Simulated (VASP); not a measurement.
A run of VASP 6.6.1 is set up as follows.

The input INCAR:

```
ALGO = Normal ; EDIFF = 1E-7
EDIFFG = -0.03 ; ENCUT = 500
GGA = PE ; GGA_COMPAT = False
IBRION = 2 ; ISIF = 3
ISMEAR = -1 ; LASPH = True
LCHARG = False ; LMAXMIX = 6
LREAL = False ; LWAVE = False
NELM = 200 ; NELMIN = 4
NSW = 60 ; PREC = Accurate
SIGMA = 0.05
```

The input KPOINTS:

```
k-points
0
Gamma
  5 5 5
```

The input POSCAR:

```
La3Hf
1.0
    5.0700000000      0.0000000000      0.0000000000
    0.0000000000      5.0700000000      0.0000000000
    0.0000000000      0.0000000000      5.0700000000
Hf La
1 3
Direct
    0.0000000000      0.0000000000      0.0000000000
    0.0000000000      0.5000000000      0.5000000000
    0.5000000000      0.0000000000      0.5000000000
    0.5000000000      0.5000000000      0.0000000000
```

Potentials or basis: VASP PAW PBE potentials, release 64 (Hf_pv, La).

The run is started by

```console
$ cat potpaw_PBE.64/Hf_pv/POTCAR potpaw_PBE.64/La/POTCAR > POTCAR
$ mpirun -np 1 vasp_std > vasp.out
```

Task: What does it give for the band gap on the k mesh?

Result: Zero (an odd number of electrons rules out a gap without spin polarisation).

Task: What does it give for the space group after relaxing (to 0.1 Å)?

Result: Pm-3m (No. 221).

Task: What does it give for the relaxed volume?

Result: 32.01 Å³/atom.

Final structure:
```yaml
crystal:
  lattice:
    - [5.04030, 0.00000, 0.00000]
    - [0.00000, 5.04030, 0.00000]
    - [0.00000, 0.00000, 5.04030]
  atoms:
    - { symbol: Hf, position: [0.00000, 0.00000, 0.00000] }
    - { symbol: La, position: [0.00000, 0.50000, 0.50000] }
    - { symbol: La, position: [0.50000, 0.00000, 0.50000] }
    - { symbol: La, position: [0.50000, 0.50000, 0.00000] }
```

Caveat: spin-orbit coupling is left out, which moves the levels of the heavy elements.

The PBE cell relaxation behind this (4 atoms in its input) took 2.2 min on one MPI rank of Intel Xeon 8481C. The host was shared, so the time is rough.
